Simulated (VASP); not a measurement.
SbC30 (a cell with a defect), 31 atoms in the cell. The cell holds a defect, 31 atoms: a = 6.186 Å, b = 6.186 Å, c = 6.186 Å, α = 109.47°, β = 109.47°, γ = 109.47°. 

```yaml
Program: VASP 6.6.1
Task: single point
Functional: PBE
Potentials_or_basis: VASP PAW PBE potentials, release 64 (C, Sb)
Cutoff: 520 eV
k_mesh: 1 × 1 × 1, shifted
Occupations: fermi-dirac, width 0.01 eV
Spin: no spin polarisation
Dipole_correction: no
Charge: 1
Further_INCAR_settings: LREAL = Auto; ALGO = Normal; EDIFF = 1e-06; NBANDS = 84; NELECT = 124.0
```

Potentials or basis: VASP PAW PBE potentials, release 64 (C, Sb).

Run with:

```bash
$ cat potpaw_PBE.64/C/POTCAR potpaw_PBE.64/Sb/POTCAR > POTCAR
$ mpirun -np 1 vasp_std > vasp.out
```

Hardware: 1 thread of Intel Xeon 8259CL, on a shared host.

Problem. Estimate the wall time of this run.

Solution. It took 94 s on 1 thread of Intel Xeon 8259CL, with other jobs on the host, peak memory 0.32 GiB. Counts: scf iterations 14, k points 1.
